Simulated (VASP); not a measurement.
# GaAs in VASP: a series of runs, part 2 of 2

VASP 6.6.1. Earlier steps stand in the parts before.

## Step 5: Single point, PBE

The input, INCAR:

```
  PREC = Accurate
  ENCUT = 400
  EDIFF = 1E-6
  ISMEAR = 0
  SIGMA = 0.02
  LREAL = F
  LASPH = T
  NELM = 120
  ALGO = Normal
  ISIF = 2
  LWAVE = F
  LCHARG = F
  LDIPOL = T
  IDIPOL = 3
  DIPOL = 0.5 0.5 0.500
  GGA = PE
  NBANDS = 16
  GGA_COMPAT = F
  NELMDL = -8
```

The input, KPOINTS:

```
Automatic mesh
0
Gamma
  9 9 1
```

The input, POSCAR:

```
GaAs
1.0
    4.1180000000      0.0000000000      0.0000000000
   -2.0590000000      3.5662926128      0.0000000000
    0.0000000000      0.0000000000     28.0000000000
Ga As
1 1
Direct
    0.3333333333      0.6666666667      0.5076607143
    0.6666666667      0.3333333333      0.4923392857
```

Potentials or basis: VASP PAW PBE potentials, release 64 (Ga_d, As).

Started as:

```sh
$ cat potpaw_PBE.64/Ga_d/POTCAR potpaw_PBE.64/As/POTCAR > POTCAR
$ mpirun -np 1 vasp_std > vasp.out
```

OUTCAR:

```text
PREC = Accurate
   ENCUT = 400
   EDIFF = 1E-6
   ISMEAR = 0
   LREAL = F
   LASPH = T
   NELM = 120
   ISIF = 2
   GGA = PE
   NELMDL = -8

 ion  position               nearest neighbor table
   1  0.333  0.667  0.508-   2 2.42   2 2.42   2 2.42
   2  0.667  0.333  0.492-   1 2.42   1 2.42   1 2.42

  LATTYP: Found a hexagonal cell.
 ALAT       =     4.1180000000
 C/A-ratio  =     6.7994171928

  Lattice vectors:

 A1 = (   4.1180000000,   0.0000000000,   0.0000000000)
 A2 = (  -2.0590000000,   3.5662926128,   0.0000000000)
 A3 = (   0.0000000000,   0.0000000000,  28.0000000000)

Analysis of symmetry for initial positions (statically):
=====================================================================
 Subroutine PRICEL returns:
 Original cell was already a primitive cell.

 Routine SETGRP: Setting up the symmetry group for a
 hexagonal supercell.

 Subroutine GETGRP returns: Found  6 space group operations
 (whereof  6 operations were pure point group operations)
 out of a pool of 24 trial point group operations.

The static configuration has the point symmetry C_3v.

Analysis of symmetry for dynamics (positions and initial velocities):
[... 157 lines left out ...]

 k-point     1 :       0.0000    0.0000    0.0000
  band No.  band energies     occupation
      1     -18.9463      2.00000
      2     -18.8418      2.00000
      3     -18.8418      2.00000
      4     -18.8005      2.00000
      5     -18.8005      2.00000
      6     -15.3830      2.00000
[... 205 lines left out ...]
      3     -18.8380      2.00000
      4     -18.8121      2.00000
      5     -18.7761      2.00000
      6     -13.8457      2.00000
[... 8 lines left out ...]
     15       3.2900      0.00000
     16       3.7177      0.00000

------------------------ aborting loop because EDIFF is reached ----------------------------------------

 vacuum level on the upper side and lower side of the slab       (xc-potential included)        -0.282         0.263

  FORCE on cell =-STRESS in cart. coord.  units (eV):
  Direction    XX          YY          ZZ          XY          YZ          ZX
  --------------------------------------------------------------------------------------
  -------------------------------------------------------------------------------------
  Total       -0.8225722     -0.8225722      0.0389256      0.0000000      0.0000000     -0.0000000
  in kB       -3.2049648     -3.2049648      0.1516647      0.0000000      0.0000000     -0.0000000
  external PRESSURE =      -2.0860883 kB  Pullay stress =       0.0000000 kB

 VOLUME and BASIS-vectors are now :
 -----------------------------------------------------------------------------
  energy-cutoff  :      400.00
  volume of cell :      411.21
      direct lattice vectors                 reciprocal lattice vectors
     4.118000000  0.000000000  0.000000000     0.242836328  0.140201620  0.000000000
    -2.059000000  3.566292613  0.000000000     0.000000000  0.280403239  0.000000000
     0.000000000  0.000000000 28.000000000     0.000000000  0.000000000  0.035714286

 POSITION                                       TOTAL-FORCE (eV/Angst)
 -----------------------------------------------------------------------------------
     -0.00000      2.37753     14.21450         0.000000     -0.000000      0.229249
      2.05900      1.18876     13.78550        -0.000000      0.000000     -0.229249
 -----------------------------------------------------------------------------------
    total drift:                               -0.000002      0.000001      0.000337

  FREE ENERGIE OF THE ION-ELECTRON SYSTEM (eV)
  ---------------------------------------------------
  free  energy   TOTEN  =        -7.4324355081 eV

  energy  without entropy=       -7.4324355081  energy(sigma->0) =       -7.43243551

 vacuum level on the upper side and lower side of the slab         0.674         1.231
```

OSZICAR:

```text
N       E                     dE             d eps       ncg     rms          rms(c)
DAV:   1     0.673176979162E+02    0.67318E+02   -0.62704E+03   480   0.643E+02
DAV:   2    -0.938678596108E+00   -0.68256E+02   -0.66300E+02   440   0.152E+02
DAV:   3    -0.746620142803E+01   -0.65275E+01   -0.64961E+01   512   0.467E+01
[... 17 lines left out ...]
DAV:  21    -0.743241829708E+01   -0.30240E-04   -0.17687E-06   384   0.496E-03    0.509E-04
DAV:  22    -0.743242570285E+01   -0.74058E-05   -0.26341E-07   376   0.353E-03    0.368E-04
DAV:  23    -0.743243364551E+01   -0.79427E-05   -0.35031E-07   376   0.208E-03    0.119E-04
DAV:  24    -0.743243480376E+01   -0.11582E-05   -0.14539E-08   432   0.669E-04    0.636E-05
DAV:  25    -0.743243550808E+01   -0.70432E-06   -0.81921E-09   392   0.440E-04
   1 F= -.74324355E+01 E0= -.74324355E+01  d E =-.360164E-16
```

Wall time 1.9 min (1 thread of Intel Xeon 8481C, shared host); peak memory 0.4 GiB.

What came out:

```
Free energy            : -7.4324 eV
Largest force          : 0.229 eV/Å
Band gap on the k mesh : 0.36 eV (least direct gap 0.88 eV)
```

Forces on the atoms (eV/Å):
```
Ga   0.000  0.000  0.229
As   0.000  0.000 -0.229
```

Caveat: semilocal functionals underestimate gaps, and a narrow one can read as zero.

## Step 6: Overview

| cell | gap on the mesh (eV) | largest force (eV/Å) |
| --- | --- | --- |
| a = 4.118, b = 4.118, c = 28.000 Å, angles 90.0, 90.0, 120.0°, 2 atoms, atomic positions A | 0.75 | 0.05 |
| a = 4.183, b = 4.183, c = 28.000 Å, angles 90.0, 90.0, 120.0°, 2 atoms, atomic positions A | 0.49 | 0.10 |
| a = 3.922, b = 3.922, c = 28.000 Å, angles 90.0, 90.0, 120.0°, 2 atoms, atomic positions B | 1.38 | 0.19 |
| a = 4.118, b = 4.118, c = 28.000 Å, angles 90.0, 90.0, 120.0°, 2 atoms, atomic positions C | 0.36 | 0.23 |

Alike in all rows: task single point; level PBE; potentials or basis VASP PAW PBE potentials, release 64 (Ga_d, As); no spin polarisation; k mesh 9 × 9 × 1; cutoff (eV) 400; smearing gaussian 0.02 eV.

Caveats: semilocal functionals underestimate gaps, and a narrow one can read as zero (at least some runs).

Total energies depend on the potentials used, so only differences within one code and one set of settings carry meaning.
